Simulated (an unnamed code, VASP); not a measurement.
**MgO in VASP and in the unnamed code**

```
Mg O
1.0
     0.00000    2.16192    2.16192
     2.16192    0.00000    2.16192
     2.16192    2.16192    0.00000
Mg O
1 1
Direct
  0.00000 0.00000 0.00000
  0.50000 0.50000 0.50000
```

Alike in both runs: task single point; functional HSE06; k mesh 6 × 6 × 6; occupations gaussian, width 0.02 eV; no spin polarisation.

|  | VASP | unnamed code |
| --- | --- | --- |
| version | VASP 6.6.1 | unnamed code |
| potentials or method | VASP PAW PBE potentials, release 64 (Mg, O) | scalar-relativistic, plane waves, PAW |
| plane-wave cutoff (eV) | 520 | 420 |
| valence electrons in the cell | 8 | 16 |

VASP gave:

| Quantity | Value |
| --- | --- |
| gap on the k mesh at the Fermi level (eV) | 5.64 |
| least direct gap on the mesh (eV) | 5.64 |
| pressure (GPa) | -12.5 |

**Question.** What did the unnamed code give for the same quantities?

**Answer.** gap on the k mesh at the Fermi level (eV): 5.68; least direct gap on the mesh (eV): 5.68; pressure (GPa): -12.1.

The functional is the same, so the differences come from potentials, cutoffs and numerics. VASP's potentials hold 8 valence electrons a cell and the unnamed code's 16, so a difference there can come from the potentials and not from the codes. The unnamed code's warnings: stress exchange threshold loose, stress scf threshold loose.

Cost of the runs:

- unnamed code: 1.5 s of wall time on 4 threads of an AMD EPYC 9R45 (Zen 5), started by `dft run input.yaml --threads 4 --pin off --max-ram 10240MiB --backend cpu --events-out ev --progress --plain --runs-dir out`.

Each time is that of a single run on a shared host, so it is rough. A time includes anything else that the run computed. The unnamed code was a development build. These times show the scale of the cost.
